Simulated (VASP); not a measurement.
Here is a VASP 6.6.1 calculation.

Contents of INCAR:

```
ALGO     = Normal         # electronic algorithm
EDIFF    = 1E-6           # SCF threshold, eV
ENCUT    = 520            # plane-wave cutoff, eV
GGA      = PE             # functional
ISIF     = 2              # what is computed and relaxed
ISMEAR   = 0              # smearing method
LASPH    = True           # aspherical terms in the spheres
LCHARG   = False          # write CHGCAR
LREAL    = False          # projectors in reciprocal space
LWAVE    = False          # write WAVECAR
NBANDS   = 16             # bands
NELM     = 100            # most SCF steps
PREC     = Accurate       # precision mode
SIGMA    = 0.1            # smearing width, eV
```

KPOINTS

```
k-points
0
Gamma
  12 12 12
```

File POSCAR:

```
InB2
1.0
    1.9382735681      1.1190627663      3.2875708961
   -1.9382735681      1.1190627663      3.2875708961
    0.0000000000     -2.2381255326      3.2875708960
In B
1 2
Direct
    0.0000000000      0.0000000000      0.0000000000
    0.4189600930      0.4189600930      0.4189600930
    0.5810399070      0.5810399070      0.5810399070
```

Potentials or basis: VASP PAW PBE potentials, release 64 (In_d, B).

The run is started by

```console
$ cat potpaw_PBE.64/In_d/POTCAR potpaw_PBE.64/B/POTCAR > POTCAR
$ mpirun -np 1 vasp_std > vasp.out
```

Task: Predict the band gap on the k mesh.

Result: Zero (an odd number of electrons rules out a gap without spin polarisation).

Task: Predict the pressure.

Result: 0.0 GPa.

Task: What does it give for the largest force?

Result: 0.013 eV/Å.

Stress tensor (GPa, compression positive):
```
-0.03  0.00  0.00
 0.00 -0.03  0.00
 0.00  0.00  0.04
```

Caveat: spin-orbit coupling is left out, which moves the levels of the heavy elements; an odd number of electrons without spin polarisation forces a metal; a magnetic or distorted state may lie lower.

Time and hardware: the PBE single point behind this (3 atoms in its input) took 4.1 min of wall time on one MPI rank of Intel Xeon 8259CL. The host was shared with other jobs.
